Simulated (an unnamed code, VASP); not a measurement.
**Mn: VASP beside the unnamed code**

Contents of POSCAR:

```
Mn
1.0
    2.9490084832      0.0000000000      0.0000000000
    0.0000000000      2.9490084832      0.0000000000
    0.0000000000      0.0000000000      3.0283248321
Mn
2
Direct
    0.0000000000      1.0000000000      0.0000000000
    0.5000000000      0.5000000000      0.5000000000
```

The input INCAR.step1:

```
SYSTEM = Mn
PREC = Accurate
ENCUT = 520
ISMEAR = -1
SIGMA = 0.05
LREAL = .FALSE.
LASPH = .TRUE.
NELM = 150
ISPIN = 2
MAGMOM = 3.842 -3.842
LMAXMIX = 4
NBANDS = 24
GGA = PE
ALGO = Normal
EDIFF = 1E-4
LWAVE = .TRUE.
LCHARG = .FALSE.
```

Contents of INCAR.step2:

```
SYSTEM = Mn
PREC = Accurate
ENCUT = 520
EDIFF = 1E-6
ISMEAR = -1
SIGMA = 0.05
LREAL = .FALSE.
LASPH = .TRUE.
NELM = 150
ALGO = Normal
ISIF = 2
LWAVE = .FALSE.
LCHARG = .TRUE.
ISPIN = 2
MAGMOM = 3.842 -3.842
LORBIT = 11
LMAXMIX = 4
METAGGA = R2SCAN
LMIXTAU = .TRUE.
LELF = .TRUE.
LVHAR = .TRUE.
NBANDS = 24
ISTART = 1
```

The input KPOINTS:

```
regular mesh
0
G
  12 12 11
  0 0 0
```

Input for the unnamed code:

```yaml
crystal:
  lattice:
    - [2.9490084832, 0.0, 0.0]
    - [0.0, 2.9490084832, 0.0]
    - [0.0, 0.0, 3.0283248321]
  atoms:
    - { symbol: Mn, position: [0.0, 1.0, 0.0], spin: 3.842 }
    - { symbol: Mn, position: [0.5, 0.5, 0.5], spin: -3.842 }
hamiltonian:
  xc: r2scan
  pseudopotentials:
    kind: paw
    paw:
      Mn: "pseudopotentials/Mn.paw"
basis:
  ecutwfc: 500
  fft_grid_basis: typed
kpoints:
  mp_grid: { grid: [12, 12, 11], shift: [0, 0, 0] }
magnetization:
  spin_polarized: true
scf:
  occupations: { method: fermi_dirac, width: 0.05 }
  lower_state_search: "off"
output:
  stress: true
```

Alike in both runs: task single point; functional r2SCAN; k mesh 12 × 12 × 11; occupations fermi-dirac, width 0.05 eV; collinear spin.

```csv
,VASP,unnamed code
version,VASP 6.6.1,unnamed code
potentials or method,"VASP PAW PBE potentials, release 64 (Mn_pv)","plane waves (500 eV) with PAW, scalar-relativistic"
plane-wave cutoff (eV),520,500
valence electrons in the cell,26,30
```

|  | VASP | unnamed code | unnamed code less VASP |
| --- | --- | --- | --- |
| pressure (GPa) | 12.8 | 12.3 | -0.41 |
| traceless stress, the component that is largest in VASP (GPa) | -0.94 | -0.68 | +0.258 |
| net moment per atom (μB) | 0.00 | 0.00 | 0.000 |
| size of the moment on the site where the two differ most (μB) | 3.57 | 3.50 | -0.071 |

VASP's potentials were made for PBE, not for r2SCAN. Site moments also hang on the region over which each program counts them. The functional is the same, so the differences come from potentials, cutoffs and numerics. VASP's potentials hold 26 valence electrons a cell and the unnamed code's 30, so a difference there can come from the potentials and not from the codes. The unnamed code's warnings: stability check not made.

Run times:

|  | VASP | unnamed code |
| --- | --- | --- |
| wall time | not given | 21 s |
| run on | 1 core | 1 thread |
| processor | Intel Xeon 8259CL | Intel Xeon Platinum 8259CL (Skylake/Cascade Lake) |
| launch command | `mpirun -np 1 vasp_std > vasp.out` | `dft run input.yaml --threads 1 --pin off --max-ram 3584MiB --backend cpu --events-out ev --progress --plain --runs-dir out` |

Each time is that of a single run on a shared host, so it is rough. A run may also have computed things that aren't shown. The unnamed code was a development build.
